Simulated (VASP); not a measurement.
Set up this calculation in VASP 6.6.1, as the native input.

```yaml
Task: relaxation of cell and atoms
Functional: PBE
Potentials_or_basis: VASP PAW PBE potentials, release 64 (Sn_d, C)
Cutoff: 600 eV
k_mesh: 5 × 5 × 5
Occupations: gaussian, width 0.2 eV
Spin: no spin polarisation
Dipole_correction: no
Further_INCAR_settings: ALGO = Normal; EDIFF = 1e-07; IBRION = 2; EDIFFG = -0.08; NSW = 36; ISIF = 3
```

The structure of SnC2 lies in POSCAR:

```
SnC2
1.0
    2.3813937900      1.3748983500      3.2237645600
   -2.3813937900      1.3748983500      3.2237645600
    0.0000000000     -2.7497967000      3.2237645600
Sn C
1 2
Direct
    0.5000000000      0.5000000000      0.5000000000
    0.0716189600      0.0716189600      0.0716189600
    0.9283810400      0.9283810400      0.9283810400
```

The cell was generated, and may not be a known phase.

The input as run:

INCAR

```
SYSTEM = SnC2
PREC = Accurate ; ENCUT = 600
EDIFF = 1E-7 ; ISMEAR = 0
SIGMA = 0.2 ; LREAL = .False.
LASPH = .True. ; NELM = 120
ALGO = Normal ; ISIF = 3
LWAVE = .False. ; LCHARG = .False.
GGA = PE ; IBRION = 2
NSW = 36 ; EDIFFG = -0.08
GGA_COMPAT = .False. ; NELMIN = 4
```

KPOINTS

```
Automatic mesh
0
Gamma
  5 5 5
  0 0 0
```

Potentials or basis: VASP PAW PBE potentials, release 64 (Sn_d, C).

Run with:

```bash
$ cat potpaw_PBE.64/Sn_d/POTCAR potpaw_PBE.64/C/POTCAR > POTCAR
$ mpirun -np 1 vasp_std > vasp.out
```

Results of the run:

```yaml
Relaxed_volume: 13.65 Å³/atom
Relaxed_cell: a = 4.418 Å, b = 4.418 Å, c = 4.418 Å, α = 46.18°, β = 46.18°, γ = 46.18°
Space_group_after_relaxing_to_0.1_Å: R-3m (No. 166)
Pressure_after_relaxing: 0.1 GPa
Largest_force_after_relaxing: 0.006 eV/Å
Band_gap_on_the_k_mesh: zero (bands 11 and 12 overlap by 3.80 eV)
```

Caveat: the volume moved by over 15 % at a fixed basis, so the end points are rough; spin-orbit coupling is left out, which moves the levels of the heavy elements.

Wall time 6.9 min on 1 thread of Intel(R) Xeon(R) Processor (Emerald Rapids), on a shared host, peak memory 0.23 GiB.
